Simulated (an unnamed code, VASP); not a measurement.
This is a calculation of AlNi3 for VASP 6.6.1.

File INCAR:

```
PREC = Accurate ; ENCUT = 520
EDIFF = 1E-6 ; ISMEAR = -1
SIGMA = 0.05 ; LREAL = F
LASPH = T ; NELM = 150
ALGO = Normal ; ISIF = 2
LWAVE = F ; LCHARG = F
ISPIN = 2 ; MAGMOM = 1 1 1 0
LORBIT = 11 ; LMAXMIX = 4
GGA = PE ; NBANDS = 28
```

The input KPOINTS:

```
Automatic mesh
0
Gamma
  8 8 8
```

POSCAR

```
AlNi3
1.0
    0.0000000000      2.8018887551      2.8018887551
    2.8018887551      0.0000000000      2.8018887551
    2.8018887551      2.8018887551      0.0000000000
Ni Al
3 1
Direct
    0.7500000000      0.7500000000      0.7500000000
    0.0000000000      0.0000000000      0.0000000000
    0.2500000000      0.2500000000      0.2500000000
    0.5000000000      0.5000000000      0.5000000000
```

Potentials or basis: VASP PAW PBE potentials, release 64 (Ni, Al).

Launch:

```console
$ cat potpaw_PBE.64/Ni/POTCAR potpaw_PBE.64/Al/POTCAR > POTCAR
$ mpirun -np 1 vasp_std > vasp.out
```

Question: Set up the same calculation for the unnamed code. Potentials there: unnamed-code PAW.

Answer: As run (the cutoff follows the program's own potentials):

The input input.yaml:

```yaml
crystal:
  lattice:
    - [0.0, 2.8018887551, 2.8018887551]
    - [2.8018887551, 0.0, 2.8018887551]
    - [2.8018887551, 2.8018887551, 0.0]
  atoms:
    - { symbol: Ni, position: [0.75, 0.75, 0.75], spin: 1.0 }
    - { symbol: Ni, position: [0.0, 0.0, 0.0], spin: 1.0 }
    - { symbol: Ni, position: [0.25, 0.25, 0.25], spin: 1.0 }
    - { symbol: Al, position: [0.5, 0.5, 0.5] }
hamiltonian:
  xc: pbe
  pseudopotentials: { kind: paw }
magnetization:
  spin_polarized: true
kpoints:
  mp_grid: { grid: [8, 8, 8] }
scf:
  occupations: { method: fermi_dirac, width: 0.05 }
output:
  forces: true
  stress: true
  eigenvalues: true
```

Potentials or basis: unnamed-code PAW.

Command:

```console
$ dft run input.yaml --threads 2 --pin off --max-ram 5120MiB --backend cpu --events-out ev --progress --plain --runs-dir out
```

Both were run:

|  | VASP | unnamed code | unnamed code less VASP |
| --- | --- | --- | --- |
| gap on the k mesh at the Fermi level (eV) | none | none | - |
| pressure (GPa) | 7.0 | 7.1 | +0.08 |
| net moment per atom (μB) | 0.00 | 0.00 | 0.000 |

A gap of «none» marks a metal or a gap that the smearing closes. VASP's potentials hold 33 valence electrons a cell and the unnamed code's 57, so a difference there can come from the potentials and not from the codes.

Time and hardware:

- unnamed code: 5.4 s of wall time on 2 threads of an Arm Neoverse V1, started by `dft run input.yaml --threads 2 --pin off --max-ram 5120MiB --backend cpu --events-out ev --progress --plain --runs-dir out`.

Each run was timed once on a host shared with other jobs, which can slow it. A time includes anything else that the run computed. The unnamed code was a development build.
